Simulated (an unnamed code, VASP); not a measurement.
## One calculation of ZrB3Se2, two programs

```
Zr B Se
1.0
     3.27979    1.89359    2.82274
    -3.27979    1.89359    2.82274
     0.00000   -3.78717    2.82274
Zr B Se
1 3 2
Direct
  0.00000 0.00000 0.00000
  0.50000 0.50000 0.00000
  0.50000 0.00000 0.50000
  0.00000 0.50000 0.50000
  0.68237 0.68237 0.68237
  0.31763 0.31763 0.31763
```

Alike in both runs: functional PBE; k mesh 12 × 12 × 12; occupations gaussian, width 0.1 eV; no spin polarisation.

The unnamed code relaxed the structure, and its values are those at the end. VASP's run is a single point on that final structure, the one shown.

|  | VASP | unnamed code |
| --- | --- | --- |
| version | VASP 6.6.1 | unnamed code |
| potentials or method | VASP PAW PBE potentials, release 64 (Zr_sv, B, Se) | scalar-relativistic, plane waves, PAW |
| plane-wave cutoff (eV) | 520 | 420 |
| valence electrons in the cell | 33 | 53 |

VASP gave:

```
gap on the k mesh at the Fermi level (eV) : none
pressure (GPa)                            : 0.2
```

Task: Estimate the unnamed code's values.

Result: gap on the k mesh at the Fermi level (eV): none; pressure (GPa): 0.0.

A gap of «none» marks a metal or a gap that the smearing closes. VASP's potentials hold 33 valence electrons a cell and the unnamed code's 53, so a difference there can come from the potentials and not from the codes.

How long it took:

- unnamed code: 214 s of wall time on 1 thread of an Intel Xeon Platinum 8259CL (Skylake/Cascade Lake), started by `dft run input.yaml --threads 1 --pin off --max-ram 2048MiB --backend cpu --events-out ev --progress --plain --runs-dir out`.

Each run was timed once on a host shared with other jobs, which can slow it. The unnamed code's time covers its whole relaxation, of 6 steps. The unnamed code was a development build.
